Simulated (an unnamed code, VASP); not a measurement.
Two plane-wave programs on Li2O

The input INCAR:

```
SYSTEM = Li2O
  PREC = Accurate
  ENCUT = 750
  EDIFF = 1E-6
  ISMEAR = -1
  SIGMA = 0.05
  LREAL = .FALSE.
  LASPH = .TRUE.
  NELM = 120
  ALGO = Normal
  ISIF = 2
  LWAVE = .FALSE.
  LCHARG = .TRUE.
  GGA = PS
  LELF = .TRUE.
  LVHAR = .TRUE.
  NBANDS = 13
  GGA_COMPAT = .FALSE.
```

Contents of KPOINTS:

```
Automatic mesh
0
G
  10 10 10
  0 0 0
```

The input POSCAR:

```
Li2O
1.0
    0.0000000000      2.3112374390      2.3112374390
    2.3112374390      0.0000000000      2.3112374390
    2.3112374390      2.3112374390      0.0000000000
O Li
1 2
Direct
    0.0000000000      0.0000000000      0.0000000000
    0.2500000000      0.2500000000      0.2500000000
    0.7500000000      0.7500000000      0.7500000000
```

input.yaml

```yaml
crystal:
  lattice:
    - [0.0, 2.311237439, 2.311237439]
    - [2.311237439, 0.0, 2.311237439]
    - [2.311237439, 2.311237439, 0.0]
  atoms:
    - { symbol: O, position: [0.0, 0.0, 0.0] }
    - { symbol: Li, position: [0.25, 0.25, 0.25] }
    - { symbol: Li, position: [0.75, 0.75, 0.75] }
hamiltonian:
  xc: pbesol
  pseudopotentials: { kind: paw }
kpoints:
  mp_grid: { grid: [10, 10, 10] }
scf:
  occupations: { method: fermi_dirac, width: 0.05 }
output:
  forces: true
  stress: true
  eigenvalues: true
```

Alike in both runs: task single point; functional PBEsol; k mesh 10 × 10 × 10; occupations fermi-dirac, width 0.05 eV; no spin polarisation.

|  | VASP | unnamed code |
| --- | --- | --- |
| version | VASP 6.6.1 | unnamed code |
| potentials or method | VASP PAW PBE potentials, release 64 (O, Li_sv) | unnamed-code PAW |
| plane-wave cutoff (eV) | 750 | 420 |
| valence electrons in the cell | 12 | 12 |

The unnamed code gave:

| Quantity | Value |
| --- | --- |
| gap on the k mesh at the Fermi level (eV) | 4.83 |
| least direct gap on the mesh (eV) | 5.14 |
| pressure (GPa) | -2.2 |

Q: Which values does VASP return?

A: gap on the k mesh at the Fermi level (eV): 4.82; least direct gap on the mesh (eV): 5.14; pressure (GPa): -2.1.

VASP's potentials were made for PBE, not for PBEsol. The functional is the same, so the differences come from potentials, cutoffs and numerics.

How long it took:

|  | VASP | unnamed code |
| --- | --- | --- |
| wall time | not given | 0.48 s |
| run on | 1 core | 2 threads |
| processor | Intel Xeon Platinum 8488C (Sapphire Rapids) | Arm Neoverse V2 |
| launch command | `mpirun -np 1 vasp_std > vasp.out` | `dft run input.yaml --threads 2 --pin off --max-ram 5632MiB --backend cpu --events-out ev --progress --plain --runs-dir out` |

Each run was timed once on a shared host, so it is rough. A run may also have computed things that aren't shown. The unnamed code was a development build.
